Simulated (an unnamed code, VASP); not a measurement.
# One calculation of B5W2, two programs

```
B W
1.0
     1.50550    0.86920    6.97667
    -1.50550    0.86920    6.97667
     0.00000   -1.73840    6.97667
B W
5 2
Direct
  0.18600 0.18600 0.18600
  0.81400 0.81400 0.81400
  0.33300 0.33300 0.33300
  0.66700 0.66700 0.66700
  0.50000 0.50000 0.50000
  0.07500 0.07500 0.07500
  0.92500 0.92500 0.92500
```

Alike in both runs: task relaxation of cell and atoms; functional PBE; k mesh 9 × 9 × 9; occupations gaussian, width 0.1 eV; no spin polarisation.

|  | VASP | unnamed code |
| --- | --- | --- |
| version | VASP 6.6.1 | unnamed code |
| potentials or method | VASP PAW PBE potentials, release 64 (B, W_sv) | scalar-relativistic, plane waves, PAW |
| plane-wave cutoff (eV) | 600 | 420 |
| valence electrons in the cell | 43 | 43 |

|  | VASP | unnamed code | unnamed code less VASP |
| --- | --- | --- | --- |
| gap on the k mesh at the Fermi level, each at its own relaxed structure (eV) | none | none | - |
| relaxed volume (Å³/atom) | 8.48 | 8.45 | -0.030 |
| relaxed length of the cell vector where the two differ most in proportion (Å) | 7.353 | 7.353 | -0.0004 |

A gap of «none» marks a metal or a gap that the smearing closes.

Neither program's run includes spin-orbit coupling.

Run times:

|  | VASP | unnamed code |
| --- | --- | --- |
| wall time | not given | 23 s |
| run on | 1 core | 2 threads |
| processor | AMD EPYC 9R45 (Zen 5) | Arm Neoverse V1 |
| launch command | `mpirun -np 1 vasp_std > vasp.out` | `dft run input.yaml --threads 2 --pin off --max-ram 5632MiB --backend cpu --events-out ev --progress --plain --runs-dir out` |

Each run was timed once on a shared host, so it is rough. The unnamed code's time covers its whole relaxation, of 6 steps. The unnamed code was a development build. These times show the scale of the cost.
